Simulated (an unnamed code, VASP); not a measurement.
**Mg3CO3: VASP beside the unnamed code**

```xyz
7
Lattice="3.0086 0.0000 0.0000 -1.5043 2.6055 0.0000 0.0000 0.0000 23.0790" Properties=species:S:1:pos:R:3 pbc="T T T"
O     0.0000    1.7370    4.0000
O     0.0000    0.0000    6.4565
O     1.5043    0.8685    8.9512
Mg    1.5043    0.8685    5.2283
Mg    0.0000    1.7370    7.5743
Mg    0.0000    0.0000   10.0790
C     4.0115   -2.3160   12.8090
```

Alike in both runs: task single point; functional PBE; k mesh 9 × 9 × 1; occupations gaussian, width 0.05 eV; collinear spin.

```csv
,VASP,unnamed code
version,VASP 6.6.1,unnamed code
potentials or method,"VASP PAW PBE potentials, release 64 (O, Mg, C)","scalar-relativistic, plane waves, PAW"
plane-wave cutoff (eV),520,420
valence electrons in the cell,28,52
```

VASP gave:

```
gap on the k mesh at the Fermi level (eV)                     : none
rms of the force components (eV/Å)                            : 0.899
net moment per atom (μB)                                      : 0.11
size of the moment on the site where the two differ most (μB) : 0.00
```

**Question.** What did the unnamed code give for the same quantities?

**Answer.** gap on the k mesh at the Fermi level (eV): none; rms of the force components (eV/Å): 0.858; net moment per atom (μB): 0.23; size of the moment on the site where the two differ most (μB): 0.76.

The net moments are unlike, so the other rows may belong to different states. Site moments also hang on the region over which each program counts them. A gap of «none» marks a metal or a gap that the smearing closes. VASP's potentials hold 28 valence electrons a cell and the unnamed code's 52, so a difference there can come from the potentials and not from the codes. The unnamed code's warnings: vacuum below fermi.

Cost of the runs:

- unnamed code: 22 s of wall time on 2 threads of an AMD EPYC 9R45 (Zen 5), started by `dft run input.yaml --threads 2 --pin off --max-ram 6144MiB --backend cpu --events-out ev --progress --plain --runs-dir out`.

Each run was timed once on a shared host, so it is rough. A run may also have computed things that aren't shown. The unnamed code was a development build. These times show the scale of the cost.
